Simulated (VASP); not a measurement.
# BaTiO3 in VASP: notebook, part 2 of 2

VASP 6.6.1. Earlier steps stand in the parts before.

### 4 Relaxation of shape and atoms at fixed volume, PBE (12.98 Å³/atom)

The input, INCAR:

```
PREC = Accurate ; ENCUT = 600
EDIFF = 1E-6 ; ISMEAR = 0
SIGMA = 0.02 ; LREAL = False
LASPH = True ; NELM = 80
ALGO = Normal ; ISIF = 4
LWAVE = False ; LCHARG = False
GGA = PE ; IBRION = 2
NSW = 50 ; EDIFFG = -0.01
```

The input, KPOINTS:

```
Automatic mesh
0
Gamma
  6 6 6
```

The input, POSCAR:

```
BaTiO3
1.0
    2.8339763436      1.6361970049      2.3325453848
   -2.8339763436      1.6361970049      2.3325453848
    0.0000000000     -3.2723940097      2.3325453848
Ba Ti O
1 1 3
Direct
    0.0050105865      0.0050105865      0.0050105865
    0.5191677358      0.5191677358      0.5191677358
    0.4883657726      0.4883657726      0.9777901826
    0.4883657726      0.9777901826      0.4883657726
    0.9777901826      0.4883657726      0.4883657726
```

Potentials or basis: VASP PAW PBE potentials, release 64 (Ba_sv, Ti_sv, O).

The run is started by

```
$ cat potpaw_PBE.64/Ba_sv/POTCAR potpaw_PBE.64/Ti_sv/POTCAR potpaw_PBE.64/O/POTCAR > POTCAR
$ mpirun -np 1 vasp_std > vasp.out
```

Wall time 2 min (1 thread of AMD EPYC 9R45 (Zen 5), shared host); peak memory 0.19 GiB.

The run converged. Its results:

```yaml
Free_energy: -40.0257 eV
Energy_gained_by_relaxing: 3.4 meV/atom
Ionic_steps: 6
Pressure_after_relaxing: 4.4 GPa
Largest_force_after_relaxing: 0.009 eV/Å
Band_gap_on_the_k_mesh: 2.32 eV (least direct gap 2.72 eV)
```

Forces on the atoms (eV/Å):
```
Ba   0.000  0.000 -0.009
Ti   0.000  0.000  0.003
O    0.000 -0.003  0.002
O   -0.003  0.001  0.002
O    0.003  0.001  0.002
```

The path:
```tsv
step	energy change (eV)	largest force (eV/Å)	pressure (GPa)	volume (Å³)
1	0.0000	0.4639	6.61	64.90
2	-0.0144	0.1138	4.95	64.90
3	-0.0147	0.1185	4.68	64.90
4	-0.0163	0.0797	4.60	64.90
5	-0.0170	0.0326	4.51	64.90
6	-0.0172	0.0092	4.44	64.90
```

Final structure:
```
CELL_PARAMETERS angstrom
2.83788 1.63845 2.32613
-2.83788 1.63845 2.32613
0.00000 -3.27690 2.32613
ATOMIC_POSITIONS crystal
Ba 0.00183 0.00183 0.00183
Ti 0.51423 0.51423 0.51423
O 0.49003 0.49003 0.98258
O 0.49003 0.98258 0.49003
O 0.98258 0.49003 0.49003
```

Levels at points of the mesh, in eV from the valence-band top:
| k point | band 16 | band 17 | band 18 | band 19 | band 20 | band 21 | band 22 | band 23 | band 24 |
| --- | --- | --- | --- | --- | --- | --- | --- | --- | --- |
| (0.00, 0.00, 0.00) | -1.28 | -1.05 | -0.52 | -0.40 | -0.40 | 2.32 | 2.32 | 2.46 | 4.38 |
| (0.50, 0.00, 0.00) | -2.04 | -1.70 | -1.62 | -0.95 | -0.83 | 2.49 | 3.70 | 3.80 | 4.34 |
| (0.50, 0.50, 0.00) | -2.67 | -1.63 | -0.90 | -0.85 | -0.09 | 3.77 | 3.77 | 4.11 | 4.94 |
| (0.50, 0.50, 0.50) | -2.39 | -2.35 | -0.02 | -0.02 | 0.00 | 4.24 | 4.38 | 4.38 | 6.56 |

Caveat: spin-orbit coupling is left out, which moves the levels of the heavy elements. A k mesh can miss the band edges.

### 5 Single point, PBE

The input, INCAR:

```
PREC     = Accurate       # precision mode
ENCUT    = 520            # plane-wave cutoff, eV
EDIFF    = 1E-7           # SCF threshold, eV
ISMEAR   = 0              # smearing method
SIGMA    = 0.1            # smearing width, eV
LREAL    = F              # projectors in reciprocal space
LASPH    = T              # aspherical terms in the spheres
NELM     = 100            # most SCF steps
ALGO     = Normal         # electronic algorithm
ISIF     = 2              # what is computed and relaxed
LWAVE    = F              # write WAVECAR
LCHARG   = F              # write CHGCAR
GGA      = PE             # functional
NBANDS   = 51             # bands
```

The input, KPOINTS:

```
regular mesh
0
Gamma
  4 4 2
```

The input, POSCAR:

```
BaTiO3
1.0
   -2.8696496634     -1.6558787581     -2.3633932728
   -0.0020267685      3.3040767481     -2.3558205257
    5.7178013725     -3.3035821702     -4.7057151195
Ba Ti O
2 2 6
Direct
    0.9941441801      0.9949778931      0.9975517658
    0.9941516796      0.9949661004      0.4975504821
    0.4792665832      0.4808353015      0.7405051107
    0.4792548486      0.4808536397      0.2405033743
    0.5122550547      0.0219987246      0.7559784344
    0.5122697061      0.0220132026      0.2559771536
    0.5122577068      0.5119932694      0.5109003587
    0.5122696091      0.5119973213      0.0108987269
    0.0233635720      0.5114849147      0.7557186347
    0.0233669596      0.5114795325      0.2557159086
```

The run is started by

```
$ cat potpaw_PBE.64/Ba_sv/POTCAR potpaw_PBE.64/Ti_sv/POTCAR potpaw_PBE.64/O/POTCAR > POTCAR
$ mpirun -np 1 vasp_std > vasp.out
```

Run time: 1.9 min. Hardware: 1 thread of AMD EPYC 9R45 (Zen 5), shared host; peak memory 0.25 GiB.

Results (log left out):

```
Free energy            : -80.1086 eV
Pressure               : 1.6 GPa
Largest force          : 0.089 eV/Å
Band gap on the k mesh : 2.59 eV
```

Forces on the atoms (eV/Å):
```
Ba  -0.001  0.000 -0.046
Ba  -0.001  0.000 -0.047
Ti  -0.002 -0.010 -0.088
Ti  -0.003 -0.010 -0.088
O    0.000 -0.028  0.044
O    0.001 -0.028  0.045
O   -0.030  0.018  0.044
O   -0.029  0.018  0.044
O    0.033  0.019  0.046
O    0.033  0.020  0.046
```

Stress tensor (GPa, compression positive):
```
 1.66  0.04 -0.06
 0.04  1.64  0.04
-0.06  0.04  1.54
```

Levels at points of the mesh, in eV from the valence-band top:
| k point | band 38 | band 39 | band 40 | band 41 | band 42 | band 43 |
| --- | --- | --- | --- | --- | --- | --- |
| (0.00, 0.00, 0.00) | -0.71 | -0.55 | -0.55 | 2.59 | 2.62 | 2.77 |
| (0.50, 0.00, 0.00) | -0.87 | -0.84 | -0.10 | 2.75 | 3.73 | 3.82 |
| (0.00, 0.50, 0.00) | -0.90 | -0.85 | -0.08 | 2.77 | 3.72 | 3.82 |
| (0.50, 0.50, 0.00) | -0.05 | -0.04 | 0.00 | 3.82 | 3.83 | 4.13 |
| (0.00, 0.00, 0.50) | -0.74 | -0.73 | -0.73 | 2.68 | 2.68 | 3.13 |
| (0.50, 0.00, 0.50) | -0.97 | -0.51 | -0.51 | 3.21 | 3.21 | 3.76 |
| (0.00, 0.50, 0.50) | -0.98 | -0.49 | -0.49 | 3.21 | 3.21 | 3.77 |
| (0.50, 0.50, 0.50) | -0.49 | -0.07 | -0.07 | 3.92 | 3.92 | 4.09 |

Caveat: spin-orbit coupling is left out, which moves the levels of the heavy elements. A k mesh can miss the band edges.

### 6 Overview

```tsv
task	level	potentials or basis	U	cell	k mesh	cutoff (eV)	smearing	gap on the mesh (eV)	pressure (GPa)	largest force (eV/Å)
single point	PBE	VASP PAW PBE potentials, release 64 (Ba_sv, Ti_sv, O_h)	-	a = 4.060, b = 4.060, c = 8.119 Å, angles 89.7°, 10 atoms, atomic positions A	4 × 4 × 2	1340	gaussian 0.1 eV	2.59	1.4	0.05
single point	PBE+U	VASP PAW PBE potentials, release 64 (Ba_sv, Ti_sv, O_h)	Ti d U = 4.0 eV	a = 4.060 Å, angles 89.7°, 5 atoms, atomic positions B	6 × 6 × 6	1340	gaussian 0.02 eV	2.98	4.7	1.19
relaxation of shape and atoms at fixed volume	PBE	VASP PAW PBE potentials, release 64 (Ba_sv, Ti_sv, O)	-	relaxed from a = 4.019 Å, angles 89.7°, 5 atoms, atomic positions B	6 × 6 × 6	600	gaussian 0.02 eV	2.32	4.4	0.01
single point	PBE	VASP PAW PBE potentials, release 64 (Ba_sv, Ti_sv, O)	-	a = 4.070, b = 4.058, c = 8.109 Å, angles 89.7, 89.7, 89.6°, 10 atoms, atomic positions C	4 × 4 × 2	520	gaussian 0.1 eV	2.59	1.6	0.09
```

Alike in all rows: no spin polarisation.

Caveats: spin-orbit coupling is left out, which moves the levels of the heavy elements; the cell stands under pressure (at least some runs); forces of over 1 eV/Å act on the atoms, so gaps and moduli don't describe the material at rest (at least some runs).

Total energies depend on the potentials used, so only differences within one code and one set of settings carry meaning.
